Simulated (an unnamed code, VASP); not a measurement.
**HfTa4F: VASP beside the unnamed code**

```
CELL_PARAMETERS angstrom
-2.75362 2.75362 4.16600
2.75362 -2.75362 4.16600
2.75362 2.75362 -4.16600
ATOMIC_POSITIONS crystal
Hf 0.50000 0.50000 0.00000
Ta 0.50000 0.50000 0.50000
Ta 0.00000 0.00000 0.50000
Ta 0.50000 0.00000 0.00000
Ta 0.00000 0.50000 0.00000
F 0.00000 0.00000 0.00000
```

Alike in both runs: task single point; functional PBE; k mesh 4 × 4 × 4; occupations gaussian, width 0.1 eV; collinear spin.

|  | VASP | unnamed code |
| --- | --- | --- |
| version | VASP 6.6.1 | unnamed code |
| potentials or method | VASP PAW PBE potentials, release 64 (Hf_pv, Ta_pv, F) | scalar-relativistic, plane waves, PAW |
| plane-wave cutoff (eV) | 600 | 420 |
| valence electrons in the cell | 61 | 85 |

|  | VASP | unnamed code | unnamed code less VASP |
| --- | --- | --- | --- |
| gap on the k mesh at the Fermi level (eV) | none | none | - |
| pressure (GPa) | 0.1 | 0.1 | +0.06 |
| traceless stress, the component that is largest in VASP (GPa) | 0.18 | 0.19 | +0.012 |
| net moment per atom (μB) | 0.00 | 0.00 | 0.000 |

A gap of «none» marks a metal or a gap that the smearing closes. VASP's potentials hold 61 valence electrons a cell and the unnamed code's 85, so a difference there can come from the potentials and not from the codes. The unnamed code's warnings: seeded moment not kept.

The k mesh is coarse, so the values compare programs but aren't converged. Spin-orbit coupling is off throughout.

Run times:

- unnamed code: 23 s of wall time on 1 thread of an Arm Neoverse V1, started by `dft run input.yaml --threads 1 --pin off --max-ram 2560MiB --backend cpu --events-out ev --progress --plain --runs-dir out`.

Each time is that of a single run on a shared host, so it is rough. A run may also have computed things that aren't shown. The unnamed code was a development build.
